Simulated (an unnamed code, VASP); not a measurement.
# GaN in VASP and in the unnamed code

INCAR

```
SYSTEM = GaN
  PREC = Accurate
  ENCUT = 520
  EDIFF = 1E-7
  ISMEAR = 0
  SIGMA = 0.05
  LREAL = .FALSE.
  LASPH = .TRUE.
  NELM = 60
  ALGO = Normal
  ISIF = 2
  LWAVE = .FALSE.
  LCHARG = .FALSE.
  GGA = PE
  NBANDS = 26
```

The input KPOINTS:

```
regular mesh
0
G
  12 12 6
  0 0 0
```

The input POSCAR:

```
GaN
1.0
    3.0845996707      0.0000000000      0.0000000000
   -1.5422998354      2.6713416753      0.0000000000
    0.0000000000      0.0000000000      5.1660000000
Ga N
2 2
Direct
    0.3333333333      0.6666666667      0.0000000000
    0.6666666667      0.3333333333      0.5000000000
    0.3333333333      0.6666666667      0.3750000000
    0.6666666667      0.3333333333      0.8750000000
```

Input for the unnamed code:

```yaml
crystal:
  lattice:
    - [3.0845996707, 0.0, 0.0]
    - [-1.5422998354, 2.6713416753, 0.0]
    - [0.0, 0.0, 5.166]
  atoms:
    - { symbol: Ga, position: [0.3333333333, 0.6666666667, 0.0] }
    - { symbol: Ga, position: [0.6666666667, 0.3333333333, 0.5] }
    - { symbol: "N", position: [0.3333333333, 0.6666666667, 0.375] }
    - { symbol: "N", position: [0.6666666667, 0.3333333333, 0.875] }
basis:
  ecutwfc: 420
kpoints:
  mp_grid: { grid: [12, 12, 6] }
hamiltonian:
  xc: pbe
scf:
  occupations: { method: gaussian, width: 0.05 }
output:
  forces: true
  stress: true
  eigenvalues: true
```

Change from the starting cell: strain -0.030 along x and y, +0.000 along z, atoms carried along.

Alike in both runs: task single point; functional PBE; k mesh 12 × 12 × 6; occupations gaussian, width 0.05 eV; no spin polarisation.

|  | VASP | unnamed code |
| --- | --- | --- |
| version | VASP 6.6.1 | unnamed code |
| potentials or method | VASP PAW PBE potentials, release 64 (Ga_d, N) | scalar-relativistic, plane waves, PAW |
| plane-wave cutoff (eV) | 520 | 420 |
| valence electrons in the cell | 36 | 36 |

```csv
,VASP,unnamed code,unnamed code less VASP
gap on the k mesh at the Fermi level (eV),2.27,2.26,-0.012
least direct gap on the mesh (eV),2.27,2.26,-0.012
pressure (GPa),21.5,21.6,+0.10
"traceless stress, the component that is largest in VASP (GPa)",-7.78,-7.82,-0.046
rms of the force components (eV/Å),0.165,0.169,+0.0043
```

Atom by atom the forces differ by 0.004 eV/Å (rms over components). With one functional, cell and mesh, what is left measures potentials, basis and numerics.

Time and hardware:

|  | VASP | unnamed code |
| --- | --- | --- |
| wall time | not given | 3.2 s |
| run on | 1 core | 1 thread |
| processor | Intel Xeon 6975P-C (Granite Rapids) | not recorded |
| launch command | `mpirun -np 1 vasp_std > vasp.out` | `dft run input.yaml --threads 1 --pin off --max-ram 1228MiB --backend cpu --events-out ev --progress --plain --runs-dir out` |

Each run was timed once on a shared host, so it is rough. A time includes anything else that the run computed. The unnamed code was a development build. These times show the scale of the cost.
